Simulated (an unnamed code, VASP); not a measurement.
**TiC: VASP beside the unnamed code**

```
Ti C
1.0
     0.00000    2.16318    2.16318
     2.16318    0.00000    2.16318
     2.16318    2.16318    0.00000
Ti C
1 1
Direct
  0.00000 0.00000 0.00000
  0.50000 0.50000 0.50000
```

Alike in both runs: task single point; functional r2SCAN; k mesh 7 × 7 × 7; occupations methfessel-paxton of order 1, width 0.005 eV; collinear spin.

|  | VASP | unnamed code |
| --- | --- | --- |
| version | VASP 6.6.1 | unnamed code |
| potentials or method | VASP PAW PBE potentials, release 64 (Ti_sv, C), cutoff 660 eV | PAW plane waves |
| valence electrons in the cell | 16 | 16 |

```tsv
	VASP	unnamed code	unnamed code less VASP
gap on the k mesh at the Fermi level (eV)	none	none	-
pressure (GPa)	1.2	0.5	-0.75
net moment per atom (μB)	0.01	0.01	0.000
```

VASP's potentials were made for PBE, not for r2SCAN. A gap of «none» marks a metal or a gap that the smearing closes. The unnamed code's warnings: seeded moment not kept, stability check not made.
